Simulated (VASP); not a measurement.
# ZrSi3O8 (Pmm2) in VASP: further runs

The runs below take ZrSi3O8 through single point, with PBE, r2SCAN.

Program: VASP 6.6.1. These are calculated values, not measurements. Logs are shortened: lines on timing, memory, paths and dates and some standing lists are left out, and cuts for length are marked.

## (1) The cell of the first run

It takes space group Pmm2 (No. 25, orthorhombic). The conventional cell has a = 3.552 Å, b = 5.772 Å, c = 6.357 Å, α = 90.00°, β = 90.00°, γ = 90.00°. Within 2.2 Å of Si (site symmetry m) lie 6 O at 1.68 to 2.13 Å. Si (site symmetry mm2) has 6 O at 1.66 to 2.02 Å within 2.2 Å. Within 2.2 Å of O (site symmetry m) lie 1 Si at 1.66 Å and 1 Zr at 1.90 Å. O (site symmetry m) has 3 Si at 1.87 to 2.02 Å and 1 Zr at 2.38 Å and 4 O at 2.44 to 2.50 Å within 2.5 Å. Within 2.5 Å of O (site symmetry mm2) lie 4 Si at 1.85 to 2.13 Å and 5 O at 2.44 to 2.48 Å. Within 2.2 Å of O (site symmetry mm2) lie 2 Si at 1.68 Å. O (site symmetry mm2) has 2 Zr at 2.02 Å and 2 Si at 2.03 Å and 5 O at 2.35 to 2.50 Å within 2.7 Å. O (site symmetry mm2) has 2 Si at 1.73 Å and 1 O at 2.35 Å within 2.4 Å.

## (2) Single point, PBE

Input file INCAR:

```
ALGO = Normal
EDIFF = 1E-6
ENCUT = 520
GGA = PE
ISIF = 2
ISMEAR = -1
LASPH = True
LCHARG = True
LELF = True
LREAL = False
LVHAR = True
LWAVE = False
NBANDS = 48
NELM = 80
PREC = Accurate
SIGMA = 0.02
```

Input file KPOINTS:

```
k-points
0
Gamma
  8 4 6
```

Input file POSCAR:

```
ZrSi3O8
1.0
    3.5521613993      0.0000000000      0.0000000000
    0.0000000000      5.7722542389      0.0000000000
    0.0000000000      0.0000000000      6.3571300053
Si O Zr
3 8 1
Direct
    0.0000000000      0.7529916466      0.0758746468
    0.5000000000      0.0000000000      0.4043103982
    0.0000000000      0.2470083534      0.0758746468
    0.5000000000      0.7928574101      0.5860746842
    0.5000000000      0.7678944465      0.1666384695
    0.0000000000      0.0000000000      0.3249719216
    0.0000000000      0.0000000000      0.9354708330
    0.5000000000      0.2071425899      0.5860746842
    0.5000000000      0.2321055535      0.1666384695
    0.0000000000      0.5000000000      0.2981887845
    0.0000000000      0.5000000000      0.9293114684
    0.5000000000      0.5000000000      0.4505709934
```

Potentials or basis: VASP PAW PBE potentials, release 64 (Si, O, Zr_sv).

Command:

```console
$ cat potpaw_PBE.64/Si/POTCAR potpaw_PBE.64/O/POTCAR potpaw_PBE.64/Zr_sv/POTCAR > POTCAR
$ mpirun -np 1 vasp_std > vasp.out
```

OUTCAR:

```text
EDIFF = 1E-6
   ENCUT = 520
   GGA = PE
   ISIF = 2
   ISMEAR = -1
   LASPH = True
   LREAL = False
   NELM = 80
   PREC = Accurate

 ion  position               nearest neighbor table
   1  0.000  0.753  0.076-   7 1.68  11 1.73   5 1.87   5 1.87  10 2.03   6 2.13   3 2.85   3 2.92
                             2 3.09   2 3.09  12 3.31  12 3.31
   2  0.500  0.000  0.404-   4 1.66   8 1.66   6 1.85   6 1.85   9 2.02   5 2.02  12 2.90  12 2.90
                             1 3.09   1 3.09   3 3.09   3 3.09
   3  0.000  0.247  0.076-   7 1.68  11 1.73   9 1.87   9 1.87  10 2.03   6 2.13   1 2.85   1 2.92
                             2 3.09   2 3.09  12 3.31  12 3.31
   4  0.500  0.793  0.586-   2 1.66  12 1.90
   5  0.500  0.768  0.167-   1 1.87   1 1.87   2 2.02  12 2.38
   6  0.000  0.000  0.325-   2 1.85   2 1.85   3 2.13   1 2.13
   7  0.000  0.000  0.935-   1 1.68   3 1.68
   8  0.500  0.207  0.586-   2 1.66  12 1.90
   9  0.500  0.232  0.167-   3 1.87   3 1.87   2 2.02  12 2.38
  10  0.000  0.500  0.298-  12 2.02  12 2.02   1 2.03   3 2.03
  11  0.000  0.500  0.929-   1 1.73   3 1.73
  12  0.500  0.500  0.451-   4 1.90   8 1.90  10 2.02  10 2.02   5 2.38   9 2.38   2 2.90   2 2.90
                             3 3.31   1 3.31   3 3.31   1 3.31

  LATTYP: Found a simple orthorhombic cell.
 ALAT       =     3.5521613993
 B/A-ratio  =     1.6249977380
 C/A-ratio  =     1.7896512266

  Lattice vectors:

 A1 = (   3.5521613993,   0.0000000000,   0.0000000000)
 A2 = (   0.0000000000,   5.7722542389,   0.0000000000)
 A3 = (   0.0000000000,   0.0000000000,   6.3571300053)

Analysis of symmetry for initial positions (statically):
=====================================================================
 Subroutine PRICEL returns:
 Original cell was already a primitive cell.

 Routine SETGRP: Setting up the symmetry group for a
 simple orthorhombic supercell.

 Subroutine GETGRP returns: Found  4 space group operations
 (whereof  4 operations were pure point group operations)
 out of a pool of  8 trial point group operations.

The static configuration has the point symmetry C_2v.

Analysis of symmetry for dynamics (positions and initial velocities):
=====================================================================
 Subroutine PRICEL returns:
 Original cell was already a primitive cell.

 Routine SETGRP: Setting up the symmetry group for a
 simple orthorhombic supercell.

 Subroutine GETGRP returns: Found  4 space group operations
 (whereof  4 operations were pure point group operations)
 out of a pool of  8 trial point group operations.

The dynamic configuration has the point symmetry C_2v.

 Subroutine INISYM returns: Found  4 space group operations
 (whereof  4 operations are pure point group operations),
 and found     1 'primitive' translations

----------------------------------------------------------------------------------------

                                     Primitive cell

  volume of cell :     130.3465

  direct lattice vectors                    reciprocal lattice vectors
     3.552161399  0.000000000  0.000000000     0.281518740  0.000000000  0.000000000
     0.000000000  5.772254239  0.000000000     0.000000000  0.173242542  0.000000000
     0.000000000  0.000000000  6.357130005     0.000000000  0.000000000  0.157303689

  length of vectors
     3.552161399  5.772254239  6.357130005     0.281518740  0.173242542  0.157303689

  position of ions in fractional coordinates (direct lattice)
     0.000000000  0.752991647  0.075874647
     0.500000000  0.000000000  0.404310398
     0.000000000  0.247008353  0.075874647
     0.500000000  0.792857410  0.586074684
     0.500000000  0.767894447  0.166638470
     0.000000000  0.000000000  0.324971922
     0.000000000  0.000000000  0.935470833
     0.500000000  0.207142590  0.586074684
     0.500000000  0.232105553  0.166638470
     0.000000000  0.500000000  0.298188784
     0.000000000  0.500000000  0.929311468
     0.500000000  0.500000000  0.450570993

  ion indices of the primitive-cell ions
   primitive index   ion index
                 1           1
                 2           2
                 3           3
                 4           4
                 5           5
                 6           6
                 7           7
                 8           8
                 9           9
                10          10
                11          11
                12          12

----------------------------------------------------------------------------------------

 KPOINTS: k-points

Automatic generation of k-mesh.
 Grid dimensions read from file:
 generate k-points for:    8    4    6

 Generating k-lattice:

  Cartesian coordinates                     Fractional coordinates (reciprocal lattice)
     0.035189842  0.000000000  0.000000000     0.125000000  0.000000000  0.000000000
     0.000000000  0.043310636  0.000000000     0.000000000  0.250000000  0.000000000
     0.000000000  0.000000000  0.026217281     0.000000000  0.000000000  0.166666667

  Length of vectors
     0.035189842  0.043310636  0.026217281

  Shift w.r.t. Gamma in fractional coordinates (k-lattice)
     0.000000000  0.000000000  0.000000000

 Subroutine IBZKPT returns following result:
 ===========================================

 Found     60 irreducible k-points:

 Following reciprocal coordinates:
            Coordinates               Weight
  0.000000  0.000000  0.000000      1.000000
  0.125000  0.000000  0.000000      2.000000
  0.250000  0.000000  0.000000      2.000000
  0.375000  0.000000  0.000000      2.000000
  0.500000  0.000000  0.000000      1.000000
  0.000000  0.250000  0.000000      2.000000
[... 16 lines left out ...]
  0.250000  0.250000  0.166667      8.000000
  0.375000  0.250000  0.166667      8.000000
 [... further k-points ...]
   k-points           NKPTS =     60   k-points in BZ     NKDIM =     60   number of bands    NBANDS=     48
   number of dos      NEDOS =    301   number of ions     NIONS =     12
   total plane-waves  NPLWV =  64512
   dimension x,y,z NGX =    28 NGY =   48 NGZ =   48
   dimension x,y,z NGXF=    56 NGYF=   96 NGZF=   96
   ions per type =               3   8   1
   NGX,Y,Z   is equivalent  to a cutoff of  13.10, 13.82, 12.55 a.u.
   NGXF,Y,Z  is equivalent  to a cutoff of  26.21, 27.65, 25.11 a.u.
 SYSTEM =  unknown system
   PREC   = accura    normal or accurate (medium, high low for compatibility)
   ISTART =      0    job   : 0-new  1-cont  2-samecut
   ICHARG =      2    charge: 1-file 2-atom 10-const
   ISPIN  =      1    spin polarized calculation?
   LNONCOLLINEAR =      F non collinear calculations
   LSORBIT =      F    spin-orbit coupling
   LASPH  =      T    aspherical Exc in radial PAW
   ENCUT  =  520.0 eV  38.22 Ry    6.18 a.u.   6.60 10.73 11.82*2*pi/ulx,y,z
   NELM   =     80;   NELMIN=  2; NELMDL= -5     # of ELM steps
   EDIFF  = 0.1E-05   stopping-criterion for ELM
   LREAL  =      F    real-space projection
   EDIFFG = 0.1E-04   stopping-criterion for IOM
   NSW    =      0    number of steps for IOM
   IBRION =     -1    ionic relax: 0-MD 1-quasi-New 2-CG
   NFREE  =      0    steps in history (QN), initial steepest desc. (CG)
   ISIF   =      2    stress and relaxation
   ISYM   =      2    0-nonsym 1-usesym 2-fastsym
   POTIM  = 0.5000    time-step for ionic-motion
   TEBEG  =    0.0;   TEEND  =   0.0 temperature during run
   PSTRESS=    0.0 pullay stress
   NELECT =      72.0000    total number of electrons
   NUPDOWN=      -1.0000    fix difference up-down
   EMIN   =  10.00;   EMAX   =-10.00  energy-range for DOS
   EFERMI =   0.00;   METHOD = LEGACY
   ISMEAR =    -1;   SIGMA  =   0.02  broadening in eV -4-tet -1-fermi 0-gaus
   EFERMI_NEDOS =   21; number of points for ismear=-14 and -15
   IALGO  =     38    algorithm
   IMIX   =      4    mixing-type and parameters
     AMIX     =   0.40;   BMIX     =  1.00
     AMIX_MAG =   1.60;   BMIX_MAG =  1.00
  volume/ion in A,a.u.               =      10.86        73.30
  Fermi-wavevector in a.u.,A,eV,Ry     =   1.343237  2.538350 24.548790  1.804285
  Thomas-Fermi vector in A             =   2.471327
   LORBIT       =      0    0 simple, 1 ext, 2 COOP (PROOUT), +10 PAW based schemes
   GGA     = PE    functional components
   LHFCALC =     F    Hartree Fock is set to
   AEXX    =    0.0000 exact exchange contribution
   IVDW    =     0    specifies the selected vdW correction
   LEPSILON=     F    determine dielectric tensor
   LRPA    =     F    only Hartree local field effects (RPA)
 non-spin polarized calculation
  energy-cutoff  :      520.00
  volume of cell :      130.35
 maximum number of plane-waves:      3530
 NGX is ok and might be reduce to    28
   NGX = 13   NGY = 21   NGZ = 23

 number of electron      72.0000008 magnetization

 Free energy of the ion-electron system (eV)
  ---------------------------------------------------
  ext. energy  EPLUGINS =         0.00000000
  ---------------------------------------------------
  free energy    TOTEN  =       -94.42960952 eV

  energy without entropy =      -94.42960952  energy(sigma->0) =      -94.42960952

 E-fermi :   4.7387     XC(G=0): -10.5632

 val. band max:        4.1887453847   @ k =   0.5000   0.0000   0.5000
 cond. band min:       7.9848224446   @ k =   0.0000   0.0000   0.0000
 fundamental gap:      3.7960770599
 Fermi energy:         4.7386817744

 k-point     1 :       0.0000    0.0000    0.0000
  band No.  band energies     occupation
      1     -42.8448      2.00000
      2     -21.5659      2.00000
      3     -21.3351      2.00000
      4     -21.0539      2.00000
      5     -16.1749      2.00000
      6     -14.3125      2.00000
[... 40 lines left out ...]
     47      14.1391      0.00000
     48      14.4234      0.00000
[... 1171 lines left out ...]
     47      14.7451      0.00000
     48      14.8754      0.00000

 [... further k-points ...]

------------------------ aborting loop because EDIFF is reached ----------------------------------------

  FORCE on cell =-STRESS in cart. coord.  units (eV):
  Direction    XX          YY          ZZ          XY          YZ          ZX
  --------------------------------------------------------------------------------------
  -------------------------------------------------------------------------------------
  Total        0.1318101      0.7044712      0.2312255      0.0000000      0.0000000      0.0000000
  in kB        1.6201684      8.6591361      2.8421501      0.0000000      0.0000000      0.0000000
  external PRESSURE =       4.3738182 kB  Pullay stress =       0.0000000 kB

 VOLUME and BASIS-vectors are now :
 -----------------------------------------------------------------------------
  energy-cutoff  :      520.00
  volume of cell :      130.35
      direct lattice vectors                 reciprocal lattice vectors
     3.552161399  0.000000000  0.000000000     0.281518740  0.000000000  0.000000000
     0.000000000  5.772254239  0.000000000     0.000000000  0.173242542  0.000000000
     0.000000000  0.000000000  6.357130005     0.000000000  0.000000000  0.157303689

 POSITION                                       TOTAL-FORCE (eV/Angst)
 -----------------------------------------------------------------------------------
      0.00000      4.34646      0.48234         0.000000     -0.018839     -0.028835
      1.77608      0.00000      2.57025         0.000000      0.000000     -0.043238
      0.00000      1.42580      0.48234         0.000000      0.018839     -0.028835
      1.77608      4.57657      3.72575         0.000000      0.018994      0.077009
      1.77608      4.43248      1.05934         0.000000      0.008373      0.004718
      0.00000      0.00000      2.06589         0.000000      0.000000     -0.000045
      0.00000      0.00000      5.94691         0.000000      0.000000     -0.025271
      1.77608      1.19568      3.72575         0.000000     -0.018994      0.077009
      1.77608      1.33977      1.05934         0.000000     -0.008373      0.004718
      0.00000      2.88613      1.89562         0.000000      0.000000     -0.025921
      0.00000      2.88613      5.90775         0.000000      0.000000     -0.014218
      1.77608      2.88613      2.86434         0.000000      0.000000      0.002909
 -----------------------------------------------------------------------------------
    total drift:                                0.000000      0.000000      0.001317

  FREE ENERGIE OF THE ION-ELECTRON SYSTEM (eV)
  ---------------------------------------------------
  free  energy   TOTEN  =       -94.4296095237 eV

  energy  without entropy=      -94.4296095237  energy(sigma->0) =      -94.42960952
```

It took 10 min on 1 thread of Oxide Virtual Turin-like, shared host; peak memory 0.39 GiB.

What came out:

```yaml
Free_energy: -94.4296 eV
Pressure: 0.4 GPa
Largest_force: 0.079 eV/Å
Band_gap_on_the_k_mesh: 3.80 eV
```

Forces in eV/Å, atoms in the order of the input:
```
Si   0.000 -0.019 -0.029
Si   0.000  0.000 -0.043
Si   0.000  0.019 -0.029
O    0.000  0.019  0.077
O    0.000  0.008  0.005
O    0.000  0.000  0.000
O    0.000  0.000 -0.025
O    0.000 -0.019  0.077
O    0.000 -0.008  0.005
O    0.000  0.000 -0.026
O    0.000  0.000 -0.014
Zr   0.000  0.000  0.003
```

Stress tensor (GPa, compression positive):
```
0.16 0.00 0.00
0.00 0.87 0.00
0.00 0.00 0.28
```

A k mesh can miss the band edges.

## (3) Single point, r2SCAN

This run uses another cell than the first one, of 9.66 Å³/atom.

Input file POSCAR:

```
ZrSi3O8
1.0
    3.4697124333      0.0000000000      0.0000000000
    0.0000000000      5.8136653970      0.0000000000
    0.0000000000      0.0000000000      5.7462852975
Si O Zr
3 8 1
Direct
    0.0000000000      0.7525726852      0.0581199287
    0.5000000000      0.0000000000      0.4210997712
    0.0000000000      0.2474273148      0.0581199287
    0.5000000000      0.7945903940      0.6161756343
    0.5000000000      0.7656608517      0.1569452028
    0.0000000000      0.0000000000      0.3370224294
    0.0000000000      0.0000000000      0.9143606796
    0.5000000000      0.2054096060      0.6161756343
    0.5000000000      0.2343391483      0.1569452028
    0.0000000000      0.5000000000      0.2963889800
    0.0000000000      0.5000000000      0.8906455911
    0.5000000000      0.5000000000      0.4780010173
```

Input file INCAR.step1:

```
SYSTEM = ZrSi3O8
ALGO = Normal
EDIFF = 1E-4
ENCUT = 520
GGA = PE
ISMEAR = 0
LASPH = .True.
LCHARG = .False.
LREAL = .False.
LWAVE = .True.
NBANDS = 48
NELM = 80
PREC = Accurate
SIGMA = 0.01
```

Input file INCAR.step2:

```
SYSTEM = ZrSi3O8
ALGO = Normal
EDIFF = 1E-7
ENCUT = 520
ISIF = 2
ISMEAR = 0
ISTART = 1
LASPH = .True.
LCHARG = .False.
LMIXTAU = .True.
LREAL = .False.
LWAVE = .False.
METAGGA = R2SCAN
NBANDS = 48
NELM = 80
PREC = Accurate
SIGMA = 0.01
```

Input file KPOINTS:

```
k-points
0
Gamma
  8 4 4
  0 0 0
```

Potentials or basis: VASP PAW PBE potentials, release 64 (Si, O, Zr_sv).

Command:

```console
$ cat potpaw_PBE.64/Si/POTCAR potpaw_PBE.64/O/POTCAR potpaw_PBE.64/Zr_sv/POTCAR > POTCAR
$ cp INCAR.step1 INCAR
$ mpirun -np 1 vasp_std > vasp.out
$ cp INCAR.step2 INCAR
$ mpirun -np 1 vasp_std > vasp.out
```

Run time: 28 min. Hardware: 1 thread of Oxide Virtual Turin-like, shared host; peak memory 0.35 GiB.

Results (log left out):

| Property | Result |
| --- | --- |
| Free energy | -129.6555 eV |
| Pressure | 0.6 GPa |
| Largest force | 0.089 eV/Å |
| Band gap on the k mesh | 4.39 eV (least direct gap 4.48 eV) |

Forces on the atoms (eV/Å):
```
Si   0.000 -0.030 -0.038
Si   0.000  0.000 -0.051
Si   0.000  0.030 -0.038
O    0.000  0.007  0.089
O    0.000  0.004  0.019
O    0.000  0.000 -0.019
O    0.000  0.000 -0.027
O    0.000 -0.007  0.089
O    0.000 -0.004  0.019
O    0.000  0.000 -0.032
O    0.000  0.000 -0.011
Zr   0.000  0.000  0.000
```

Stress tensor (GPa, compression positive):
```
0.22 0.00 0.00
0.00 1.18 0.00
0.00 0.00 0.25
```

Levels at points of the mesh, in eV from the valence-band top:
| k point | band 32 | band 33 | band 34 | band 35 | band 36 | band 37 | band 38 | band 39 | band 40 | band 41 |
| --- | --- | --- | --- | --- | --- | --- | --- | --- | --- | --- |
| (0.00, 0.00, 0.00) | -1.22 | -0.80 | -0.53 | -0.30 | -0.09 | 4.39 | 5.28 | 6.18 | 6.51 | 6.87 |
| (0.50, 0.00, 0.00) | -1.09 | -1.06 | -0.83 | -0.49 | -0.14 | 5.16 | 5.71 | 6.15 | 7.22 | 7.85 |
| (0.00, 0.50, 0.00) | -1.55 | -1.14 | -0.80 | -0.72 | -0.08 | 5.40 | 5.99 | 6.72 | 6.87 | 7.15 |
| (0.50, 0.50, 0.00) | -1.47 | -0.95 | -0.92 | -0.78 | -0.23 | 5.31 | 5.76 | 5.91 | 7.65 | 9.10 |
| (0.00, 0.00, 0.50) | -1.41 | -1.03 | -0.80 | -0.42 | -0.15 | 4.84 | 6.04 | 6.25 | 6.90 | 7.13 |
| (0.50, 0.00, 0.50) | -1.46 | -1.24 | -0.14 | -0.13 | 0.00 | 5.46 | 5.64 | 6.13 | 7.22 | 8.47 |
| (0.00, 0.50, 0.50) | -1.46 | -1.34 | -0.70 | -0.66 | -0.65 | 5.43 | 5.96 | 6.91 | 7.09 | 7.44 |
| (0.50, 0.50, 0.50) | -1.22 | -1.04 | -0.64 | -0.28 | -0.09 | 5.54 | 5.79 | 5.89 | 7.83 | 9.44 |

Caveat: the PAW data sets were made with another functional, which shifts forces and pressure a little. A k mesh can miss the band edges.
